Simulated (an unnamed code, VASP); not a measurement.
## TaSi2 in VASP and in the unnamed code

```
CELL_PARAMETERS angstrom
4.53164 0.00000 0.00000
-2.26582 3.92451 0.00000
0.00000 0.00000 6.22355
ATOMIC_POSITIONS crystal
Ta 0.50000 0.00000 0.00000
Ta 0.50000 0.50000 0.66667
Ta 0.00000 0.50000 0.33333
Si 0.15897 0.31794 0.00000
Si 0.84103 0.15897 0.66667
Si 0.68206 0.84103 0.33333
Si 0.84103 0.68206 0.00000
Si 0.15897 0.84103 0.66667
Si 0.31794 0.15897 0.33333
```

Alike in both runs: task single point; functional PBE; k mesh 9 × 9 × 6; occupations gaussian, width 0.05 eV; no spin polarisation.

```csv
,VASP,unnamed code
version,VASP 6.6.1,unnamed code
potentials or method,"VASP PAW PBE potentials, release 64 (Ta_pv, Si)","scalar-relativistic, plane waves, PAW"
plane-wave cutoff (eV),520,500
valence electrons in the cell,57,63
```

|  | VASP | unnamed code | unnamed code less VASP |
| --- | --- | --- | --- |
| gap on the k mesh at the Fermi level (eV) | none | none | - |
| rms of the force components (eV/Å) | 0.001 | 0.005 | +0.0050 |

Atom by atom the forces differ by 0.005 eV/Å (rms over components). A gap of «none» marks a metal or a gap that the smearing closes. With one functional, cell and mesh, what is left measures potentials, basis and numerics. VASP's potentials hold 57 valence electrons a cell and the unnamed code's 63, so a difference there can come from the potentials and not from the codes.

Neither program's run includes spin-orbit coupling.

How long it took:

|  | VASP | unnamed code |
| --- | --- | --- |
| wall time | not given | 135 s |
| run on | 1 core | 2 threads |
| processor | Intel Xeon 6975P-C (Granite Rapids) | AMD EPYC 7R43 (Zen 3) |
| launch command | `mpirun -np 1 vasp_std > vasp.out` | `dft run input.yaml --threads 2 --pin off --max-ram 4096MiB --backend cpu --events-out ev --progress --plain --runs-dir out` |

Each run was timed once on a host shared with other jobs, which can slow it. A time includes anything else that the run computed. The unnamed code was a development build.
